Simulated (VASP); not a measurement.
# LiSi54 (a cell with a defect) in VASP: further runs, part 2 of 2

VASP 6.6.1. Earlier steps stand in the parts before.

## Step 3: Single point, PBE

File INCAR:

```
  PREC = Accurate
  ENCUT = 520
  EDIFF = 1E-6
  ISMEAR = 0
  SIGMA = 0.02
  LREAL = Auto
  LASPH = T
  NELM = 60
  ALGO = Normal
  ISIF = 2
  LWAVE = F
  LCHARG = F
  GGA = PE
  NBANDS = 142
  NELECT = 218.0
  LUSENCCL = F
```

File KPOINTS:

```
Automatic mesh
0
Gamma
  2 2 2
```

File POSCAR:

```
LiSi54
1.0
   -8.2051406323      0.0000000000      8.2051406323
   -8.2051406323     -8.2051406323      0.0000000000
    0.0000000000     -8.2051406323      8.2051406323
Si Li
54 1
Direct
    0.2505872345      0.9213012718      0.2506206282
    0.2505469549      0.5837617190      0.2505781549
    0.2481011711      0.2555855035      0.2481355398
    0.2505858330      0.9213004796      0.5774505535
    0.2502256320      0.5840335608      0.5828502782
    0.2503651177      0.2503546364      0.5829261452
    0.2619200080      0.9139423486      0.9120474390
    0.2505472596      0.5837605612      0.9150710313
    0.2503669458      0.2503551239      0.9163137278
    0.5774145395      0.9213002968      0.2506206282
    0.5828142032      0.5840330733      0.2502617069
    0.5828908625      0.2503551849      0.2504000348
    0.5826465035      0.9175374119      0.5826840409
    0.5828138985      0.5840332561      0.5828504610
    0.5830263873      0.2508094123      0.5830617310
    0.5826465644      0.9175395447      0.9170892173
    0.5853992899      0.5793001867      0.9176273555
    0.5828898266      0.2503531739      0.9163139716
    0.9120089265      0.9139432017      0.2619573017
    0.9150296548      0.5837626940      0.2505824205
    0.9162711935      0.2503589021      0.2504026551
    0.9170491814      0.9175396056      0.5826852597
    0.9175895743      0.5793004304      0.5854363399
    0.9162715591      0.2503563427      0.5829280952
    0.9120082562      0.9139421658      0.9120471343
    0.9175912196      0.5793019539      0.9176293664
    0.9184685964      0.2444662547      0.9185108870
    0.1657666286      0.1705539932      0.1658108692
    0.1706408900      0.8330191774      0.1706815962
    0.1648278879      0.5053879252      0.1648703003
    0.1657671161      0.1705539932      0.4978265069
    0.1665009244      0.8336893670      0.4998833882
    0.1671094453      0.5001093441      0.5003498031
    0.1690156284      0.1650754156      0.8329357541
    0.1706413166      0.8330166790      0.8256177808
    0.1671097500      0.5001086738      0.8323903643
    0.4977911023      0.1705511292      0.1658083707
    0.4998492023      0.8336854061      0.1665394978
    0.5003177501      0.5001082472      0.1671455203
    0.5000679067      0.1671919546      0.5001019098
    0.4998482273      0.8336861373      0.4998821085
    0.4997722993      0.5005724075      0.4998071555
    0.5000677848      0.1671923202      0.8325965155
    0.5084605721      0.8284121875      0.8315433953
    0.5003164094      0.5001052004      0.8323876221
    0.8328977292      0.1650745625      0.1690548721
    0.8255781105      0.8330145462      0.1706825712
    0.8323513644      0.5001100144      0.1671455812
    0.8325615984      0.1671920155      0.5001024582
    0.8315062234      0.8284127969      0.5084959158
    0.8323516081      0.5001075769      0.5003502297
    0.8328959010      0.1650722469      0.8329335603
    0.8315050656      0.8284126141      0.8315435781
    0.8350465040      0.4947464257      0.8350831883
    0.0271139777     -0.0814981766      0.0271663839
```

Potentials or basis: VASP PAW PBE potentials, release 64 (Si, Li_sv).

Started as:

```bash
$ cat potpaw_PBE.64/Si/POTCAR potpaw_PBE.64/Li_sv/POTCAR > POTCAR
$ mpirun -np 1 vasp_std > vasp.out
```

Wall time 3.9 min (1 × NVIDIA H100 80GB with 1 thread of AMD EPYC 7R13 (Zen 3), shared host); peak memory 2.3 GiB.

The run converged. Its results:

* Free energy: -299.8799 eV
* Largest force: 0.670 eV/Å

Forces in eV/Å, atoms in the order of the input:
```
Si   0.013  0.012 -0.014
Si   0.015  0.015  0.022
Si   0.016  0.016  0.016
Si   0.012 -0.014  0.012
Si   0.002  0.007  0.007
Si   0.005  0.011  0.003
Si   0.000  0.021  0.021
Si   0.016  0.022  0.015
Si   0.006  0.003  0.011
Si  -0.014  0.012  0.012
Si   0.008  0.002  0.007
Si   0.012  0.006  0.003
Si  -0.006 -0.006 -0.014
Si   0.008  0.007  0.001
Si   0.002  0.002  0.001
Si  -0.006 -0.014 -0.006
Si   0.015  0.011  0.012
Si   0.012  0.003  0.005
Si   0.021 -0.001  0.021
Si   0.022  0.015  0.016
Si   0.002  0.006  0.011
Si  -0.014 -0.006 -0.006
Si   0.011  0.015  0.012
Si   0.002  0.011  0.005
Si   0.021  0.021 -0.001
Si   0.012  0.012  0.015
Si  -0.008 -0.007 -0.007
Si   0.001  0.001 -0.005
Si   0.039  0.039  0.000
Si   0.013  0.013  0.013
Si   0.001 -0.005  0.002
Si   0.007  0.013  0.014
Si   0.010 -0.001  0.007
Si  -0.005  0.014  0.014
Si   0.039  0.000  0.039
Si   0.010  0.007 -0.001
Si  -0.005  0.001  0.001
Si   0.013  0.007  0.013
Si  -0.001  0.010  0.006
Si  -0.006 -0.006 -0.002
Si   0.013  0.013  0.008
Si   0.002  0.001  0.001
Si  -0.006 -0.002 -0.006
Si  -0.002  0.021  0.021
Si  -0.001  0.006  0.010
Si   0.014 -0.004  0.014
Si  -0.001  0.039  0.039
Si   0.007  0.010 -0.001
Si  -0.002 -0.006 -0.006
Si   0.021 -0.002  0.021
Si   0.006 -0.001  0.010
Si   0.014  0.014 -0.004
Si   0.021  0.021 -0.002
Si   0.000  0.000 -0.001
Li  -0.388 -0.386 -0.385
```

Levels at points of the mesh, in eV from the Fermi level:
| k point | band 107 | band 108 | band 109 | band 110 | band 111 | band 112 |
| --- | --- | --- | --- | --- | --- | --- |
| (0.00, 0.00, 0.00) | -0.10 | -0.09 | -0.09 | 0.61 | 0.63 | 0.63 |
| (0.50, 0.00, 0.00) | -0.54 | -0.53 | -0.53 | 0.85 | 0.95 | 1.00 |
| (0.00, 0.50, 0.00) | -0.55 | -0.51 | -0.51 | 0.95 | 0.95 | 0.98 |
| (0.00, 0.00, 0.50) | -0.54 | -0.53 | -0.53 | 0.85 | 0.95 | 1.00 |
| (0.50, 0.50, 0.50) | -0.54 | -0.53 | -0.53 | 0.85 | 0.95 | 1.00 |
| (0.50, 0.50, 0.00) | -0.66 | -0.65 | -0.64 | 0.62 | 0.66 | 1.50 |
| (0.00, 0.50, 0.50) | -0.66 | -0.65 | -0.64 | 0.62 | 0.66 | 1.50 |
| (0.50, 0.00, 0.50) | -0.66 | -0.65 | -0.64 | 0.62 | 0.66 | 1.50 |

Caveat: the cell carries a net charge on a neutralising background, which shifts energy and pressure; the cell is charged against a uniform background, so pressure and absolute levels hang on convention.

## Step 4: Single point, PBE

File INCAR:

```
ALGO = Normal
EDIFF = 1E-6
ENCUT = 520
GGA = PE
ISIF = 2
ISMEAR = 0
LASPH = True
LCHARG = False
LREAL = Auto
LUSENCCL = False
LWAVE = False
NBANDS = 142
NELECT = 218.0
NELM = 100
PREC = Accurate
SIGMA = 0.02
```

File KPOINTS:

```
k-points
0
Gamma
  2 2 2
```

File POSCAR:

```
LiSi54
1.0
   -8.2051406323      0.0000000000      8.2051406323
   -8.2051406323     -8.2051406323      0.0000000000
    0.0000000000     -8.2051406323      8.2051406323
Si Li
54 1
Direct
    0.2517494937      0.9215878604      0.2517898343
    0.2503601208      0.5849246485      0.2503975364
    0.2482093959      0.2552536384      0.2482501021
    0.2517482140      0.9215871901      0.5748374966
    0.2506950328      0.5828080486      0.5832314417
    0.2509018544      0.2498906590      0.5829835483
    0.2576749863      0.9169808096      0.9126518162
    0.2503604864      0.5849255016      0.9142784184
    0.2509047794      0.2498917559      0.9161878311
    0.5747946576      0.9215873729      0.2517897124
    0.5831900652      0.5828076220      0.2507367749
    0.5829421718      0.2498913293      0.2509428652
    0.5834070633      0.9163106809      0.5834499632
    0.5831893948      0.5828079267      0.5832309542
    0.5834851850      0.2494276566      0.5835261350
    0.5834074898      0.9163145200      0.9167937318
    0.5854647977      0.5794460099      0.9175224822
    0.5829403437      0.2498899887      0.9161877702
    0.9126092209      0.9169833080      0.2577155097
    0.9142350919      0.5849277563      0.2503997911
    0.9161425546      0.2498948637      0.2509456684
    0.9167497959      0.9163137278      0.5834513038
    0.9174809229      0.5794460099      0.5855068445
    0.9161426765      0.2498924262      0.5829831217
    0.9126086115      0.9169855018      0.9126507802
    0.9174839089      0.5794488740      0.9175249807
    0.9184194199      0.2446120780      0.9184629292
    0.1656601710      0.1706998165      0.1657059959
    0.1712431344      0.8360576994      0.1712857906
    0.1647790770      0.5055337484      0.1648224644
    0.1656596835      0.1706995727      0.4978970115
    0.1662012342      0.8324625751      0.5006493714
    0.1669792221      0.4996453058      0.5004072671
    0.1682202124      0.1662382842      0.8327551966
    0.1712427078      0.8360567853      0.8213759888
    0.1669794658      0.4996448183      0.8329333166
    0.4978559397      0.1706981102      0.1657039240
    0.5006087262      0.8324604423      0.1662440732
    0.5003691812      0.4996448792      0.1670195017
    0.5004427936      0.1659663814      0.5004831342
    0.5006074465      0.8324603814      0.5006480308
    0.5002309142      0.4991904689      0.5002716204
    0.5004423061      0.1659669908      0.8330715836
    0.5058425182      0.8286987761      0.8327126013
    0.5003660734      0.4996411620      0.8329306354
    0.8327121747      0.1662395029      0.1682622592
    0.8213308951      0.8360578822      0.1712862171
    0.8328902338      0.4996468292      0.1670193799
    0.8330309383      0.1659666861      0.5004829514
    0.8326701279      0.8286995683      0.5058827979
    0.8328893807      0.4996436604      0.5004052562
    0.8327080919      0.1662373701      0.8327508700
    0.8326687264      0.8286997511      0.8327127232
    0.8351555210      0.4944144996      0.8351978116
    0.0561156134     -0.1685018651      0.0561669227
```

Started as:

```bash
$ cat potpaw_PBE.64/Si/POTCAR potpaw_PBE.64/Li_sv/POTCAR > POTCAR
$ mpirun -np 1 vasp_std > vasp.out
```

Run time: 3.7 min. Hardware: 1 × NVIDIA H100 80GB with 1 thread of AMD EPYC 7R13 (Zen 3), shared host; peak memory 2.3 GiB.

The run converged. Its results:

```yaml
Free_energy: -299.8801 eV
Largest_force: 0.661 eV/Å
```

Forces on the atoms (eV/Å):
```
Si  -0.021 -0.021  0.000
Si  -0.014 -0.015  0.005
Si   0.001  0.000  0.001
Si  -0.021  0.000 -0.021
Si   0.001  0.009  0.008
Si  -0.010  0.003 -0.007
Si   0.002 -0.039 -0.038
Si  -0.014  0.005 -0.014
Si  -0.009 -0.007  0.003
Si   0.000 -0.021 -0.021
Si   0.009  0.001  0.008
Si   0.003 -0.010 -0.007
Si  -0.008 -0.008 -0.003
Si   0.008  0.008  0.001
Si   0.002  0.002  0.002
Si  -0.008 -0.003 -0.009
Si   0.003 -0.002 -0.001
Si   0.003 -0.007 -0.010
Si  -0.039  0.002 -0.038
Si   0.004 -0.014 -0.014
Si  -0.007 -0.009  0.003
Si  -0.002 -0.008 -0.009
Si  -0.001  0.003 -0.002
Si  -0.007  0.003 -0.010
Si  -0.039 -0.039  0.002
Si  -0.001 -0.002  0.003
Si  -0.014 -0.014 -0.013
Si  -0.013 -0.012 -0.017
Si  -0.022 -0.021  0.003
Si   0.008  0.008  0.008
Si  -0.013 -0.017 -0.012
Si   0.011  0.006  0.006
Si  -0.002 -0.011 -0.009
Si  -0.021 -0.016 -0.016
Si  -0.022  0.003 -0.022
Si  -0.003 -0.008 -0.011
Si  -0.017 -0.013 -0.012
Si   0.006  0.011  0.006
Si  -0.011 -0.002 -0.009
Si  -0.009 -0.009 -0.005
Si   0.006  0.006  0.011
Si  -0.003 -0.004 -0.004
Si  -0.009 -0.005 -0.008
Si   0.014 -0.011 -0.012
Si  -0.011 -0.009 -0.002
Si  -0.016 -0.021 -0.016
Si   0.003 -0.022 -0.022
Si  -0.008 -0.002 -0.011
Si  -0.005 -0.009 -0.008
Si  -0.012  0.014 -0.011
Si  -0.009 -0.011 -0.002
Si  -0.016 -0.016 -0.021
Si  -0.012 -0.011  0.013
Si  -0.015 -0.015 -0.016
Li   0.382  0.382  0.382
```

Levels at points of the mesh, in eV from the Fermi level:
```tsv
k point	band 105	band 106	band 107	band 108	band 109	band 110	band 111	band 112	band 113	band 114
(0.00, 0.00, 0.00)	-1.18	-1.16	-0.24	-0.22	-0.22	0.47	0.50	0.50	0.51	0.51
(0.50, 0.00, 0.00)	-1.41	-0.68	-0.68	-0.67	-0.66	0.72	0.82	0.86	0.87	0.88
(0.00, 0.50, 0.00)	-1.41	-0.69	-0.69	-0.65	-0.65	0.81	0.81	0.84	0.85	0.85
(0.00, 0.00, 0.50)	-1.41	-0.68	-0.68	-0.67	-0.66	0.72	0.82	0.86	0.87	0.88
(0.50, 0.50, 0.50)	-1.41	-0.68	-0.68	-0.67	-0.66	0.72	0.82	0.86	0.87	0.88
(0.50, 0.50, 0.00)	-1.39	-0.80	-0.79	-0.78	-0.78	0.48	0.53	1.37	1.48	1.70
(0.00, 0.50, 0.50)	-1.39	-0.80	-0.79	-0.78	-0.78	0.48	0.53	1.37	1.48	1.70
(0.50, 0.00, 0.50)	-1.39	-0.80	-0.79	-0.78	-0.78	0.48	0.53	1.37	1.48	1.70
```

Caveat: the cell carries a net charge on a neutralising background, which shifts energy and pressure; the cell is charged against a uniform background, so pressure and absolute levels hang on convention.

## Step 5: Single point, PBE

File INCAR:

```
PREC = Accurate
ENCUT = 520
EDIFF = 1E-6
ISMEAR = 0
SIGMA = 0.02
LREAL = Auto
LASPH = T
NELM = 100
ALGO = Normal
ISIF = 2
LWAVE = F
LCHARG = F
GGA = PE
NBANDS = 142
NELECT = 218.0
LUSENCCL = F
```

File KPOINTS:

```
Automatic mesh
0
Gamma
  2 2 2
```

File POSCAR:

```
LiSi54
1.0
   -8.2051406323      0.0000000000      8.2051406323
   -8.2051406323     -8.2051406323      0.0000000000
    0.0000000000     -8.2051406323      8.2051406323
Si Li
54 1
Direct
    0.2519702699      0.9211455158      0.2520139011
    0.2503913817      0.5852164777      0.2504329410
    0.2488446075      0.2533442257      0.2488879949
    0.2519691731      0.9211451502      0.5748363997
    0.2508612091      0.5824285913      0.5833398493
    0.2510412792      0.2497256405      0.5830514326
    0.2544825974      0.9173948184      0.9140414328
    0.2503920520      0.5852189761      0.9139212033
    0.2510445698      0.2497277124      0.9161463937
    0.5747907576      0.9211455767      0.2520135964
    0.5832955478      0.5824281648      0.2509059981
    0.5830073748      0.2497259452      0.2510853369
    0.5836813425      0.9159374393      0.5837270456
    0.5832945119      0.5824288351      0.5833388743
    0.5836451457      0.2489448495      0.5836888988
    0.5836823785      0.9159421315      0.9166171961
    0.5850935060      0.5802493477      0.9173074341
    0.5830060951      0.2497258843      0.9161462718
    0.9139970704      0.9173962809      0.2545257411
    0.9138767799      0.5852202558      0.2504344035
    0.9161006906      0.2497292968      0.2510880791
    0.9165714930      0.9159410346      0.5837285690
    0.9172634982      0.5802491649      0.5851385388
    0.9161009344      0.2497272249      0.5830507013
    0.9139971923      0.9173995715      0.9140411891
    0.9172670936      0.5802526384      0.9173101154
    0.9179371004      0.2460598898      0.9179808534
    0.1655885086      0.1703393108      0.1656342116
    0.1702847718      0.8375805861      0.1703290123
    0.1656094101      0.5030436022      0.1656534069
    0.1655878992      0.1703385795      0.4984023045
    0.1660398720      0.8320963413      0.5009143273
    0.1667318772      0.4995457950      0.5005513841
    0.1675172994      0.1667078069      0.8328731104
    0.1702838577      0.8375812564      0.8217689741
    0.1667322428      0.4995456731      0.8331393460
    0.4983588561      0.1703381529      0.1656326882
    0.5008704523      0.8320951226      0.1660848438
    0.5005095201      0.4995456122      0.1667748380
    0.5005567466      0.1655752852      0.5006002559
    0.5008688070      0.8320950616      0.5009126820
    0.5004020265      0.4986737197      0.5004461452
    0.5005562591      0.1655763820      0.8332341646
    0.5037655886      0.8296250857      0.8332896176
    0.5005057420      0.4995421997      0.8331368475
    0.8328283824      0.1667090256      0.1675606868
    0.8217222351      0.8375825361      0.1703287686
    0.8330943742      0.4995471356      0.1667748990
    0.8331906553      0.1655760164      0.5006000121
    0.8332441583      0.8296256950      0.5038093416
    0.8330927898      0.4995439668      0.5005484591
    0.8328238730      0.1667070756      0.8328687229
    0.8332428786      0.8296261216      0.8332895567
    0.8347583310      0.4956037541      0.8348037903
    0.0705496135     -0.2118021589      0.0705987290
```

Started as:

```bash
$ cat potpaw_PBE.64/Si/POTCAR potpaw_PBE.64/Li_sv/POTCAR > POTCAR
$ mpirun -np 1 vasp_std > vasp.out
```

Run time: 2.8 min. Hardware: 1 × NVIDIA H100 80GB with 1 thread of AMD EPYC 7R13 (Zen 3), shared host; peak memory 2.1 GiB.

The run converged. Its results:

* Free energy: -300.1859 eV
* Largest force: 0.631 eV/Å

Forces on the atoms (eV/Å):
```
Si  -0.008 -0.008 -0.006
Si  -0.012 -0.012  0.007
Si   0.006  0.006  0.006
Si  -0.008 -0.005 -0.008
Si   0.000  0.005  0.004
Si  -0.010 -0.002 -0.008
Si   0.027 -0.035 -0.034
Si  -0.012  0.007 -0.012
Si  -0.010 -0.008 -0.002
Si  -0.005 -0.008 -0.008
Si   0.005  0.000  0.004
Si  -0.002 -0.010 -0.008
Si  -0.008 -0.008 -0.002
Si   0.005  0.005 -0.001
Si  -0.001 -0.001 -0.002
Si  -0.008 -0.002 -0.008
Si  -0.002 -0.008 -0.007
Si  -0.002 -0.008 -0.010
Si  -0.035  0.027 -0.034
Si   0.007 -0.012 -0.012
Si  -0.008 -0.010 -0.002
Si  -0.002 -0.008 -0.008
Si  -0.008 -0.002 -0.007
Si  -0.008 -0.002 -0.010
Si  -0.034 -0.034  0.027
Si  -0.007 -0.007 -0.002
Si  -0.018 -0.018 -0.018
Si  -0.005 -0.005 -0.011
Si  -0.012 -0.012 -0.027
Si   0.028  0.028  0.028
Si  -0.005 -0.011 -0.005
Si   0.005  0.001  0.001
Si  -0.006 -0.012 -0.009
Si  -0.010 -0.014 -0.015
Si  -0.013 -0.027 -0.013
Si  -0.006 -0.009 -0.012
Si  -0.011 -0.005 -0.005
Si   0.001  0.005  0.001
Si  -0.012 -0.006 -0.009
Si  -0.007 -0.007 -0.005
Si   0.001  0.001  0.005
Si  -0.006 -0.006 -0.006
Si  -0.007 -0.005 -0.007
Si   0.010 -0.018 -0.019
Si  -0.013 -0.009 -0.006
Si  -0.014 -0.010 -0.015
Si  -0.027 -0.013 -0.013
Si  -0.009 -0.006 -0.012
Si  -0.005 -0.007 -0.007
Si  -0.018  0.010 -0.019
Si  -0.009 -0.013 -0.006
Si  -0.015 -0.015 -0.010
Si  -0.019 -0.019  0.010
Si  -0.020 -0.020 -0.021
Li   0.364  0.364  0.366
```

Levels at points of the mesh, in eV from the Fermi level:
| k point | band 107 | band 108 | band 109 | band 110 | band 111 | band 112 |
| --- | --- | --- | --- | --- | --- | --- |
| (0.00, 0.00, 0.00) | -0.11 | -0.10 | -0.10 | 0.64 | 0.64 | 0.64 |
| (0.50, 0.00, 0.00) | -0.56 | -0.54 | -0.54 | 0.91 | 0.95 | 0.97 |
| (0.00, 0.50, 0.00) | -0.56 | -0.53 | -0.53 | 0.94 | 0.94 | 0.98 |
| (0.50, 0.50, 0.50) | -0.56 | -0.54 | -0.54 | 0.91 | 0.95 | 0.97 |
| (0.50, 0.50, 0.00) | -0.66 | -0.66 | -0.65 | 0.62 | 0.66 | 1.52 |
| (0.50, 0.00, 0.50) | -0.66 | -0.66 | -0.65 | 0.62 | 0.66 | 1.52 |

Caveat: the cell carries a net charge on a neutralising background, which shifts energy and pressure; the cell is charged against a uniform background, so pressure and absolute levels hang on convention.
